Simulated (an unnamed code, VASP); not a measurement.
# TaN in VASP and in the unnamed code

```
CELL_PARAMETERS angstrom
5.21326 0.00000 0.00000
-2.60663 4.51482 0.00000
0.00000 0.00000 2.92067
ATOMIC_POSITIONS crystal
Ta 0.33333 0.66667 0.50000
Ta 0.66667 0.33333 0.50000
Ta 0.00000 0.00000 0.00000
N 0.39285 0.00000 0.00000
N 0.60715 0.60715 0.00000
N 0.00000 0.39285 0.00000
```

Change from the starting cell: volume scaled by 1.01.

Alike in both runs: task single point; functional PBEsol; k mesh 6 × 6 × 9; occupations fermi-dirac, width 0.01 eV; no spin polarisation.

|  | VASP | unnamed code |
| --- | --- | --- |
| version | VASP 6.6.1 | unnamed code |
| potentials or method | VASP PAW PBE potentials, release 64 (Ta_pv, N), cutoff 600 eV | all-electron LAPW, scalar-relativistic |

|  | VASP | unnamed code | unnamed code less VASP |
| --- | --- | --- | --- |
| pressure (GPa) | -6.2 | -6.9 | -0.67 |
| traceless stress, the component that is largest in VASP (GPa) | -1.21 | -0.98 | +0.225 |
| rms of the force components (eV/Å) | 0.006 | 0.013 | +0.0071 |

VASP's potentials were made for PBE, not for PBEsol. Atom by atom the forces differ by 0.007 eV/Å (rms over components). The unnamed code ran all-electron here, and VASP with PAW potentials.

Neither program's run includes spin-orbit coupling.

Time and hardware:

- unnamed code: 202 s of wall time on 2 threads of an Arm Neoverse V1, started by `dft run input.yaml --threads 2 --pin off --max-ram 8192MiB --backend cpu --events-out ev --progress --plain --runs-dir out`.

Each run was timed once on a shared host, so it is rough. A time includes anything else that the run computed. The unnamed code was a development build.
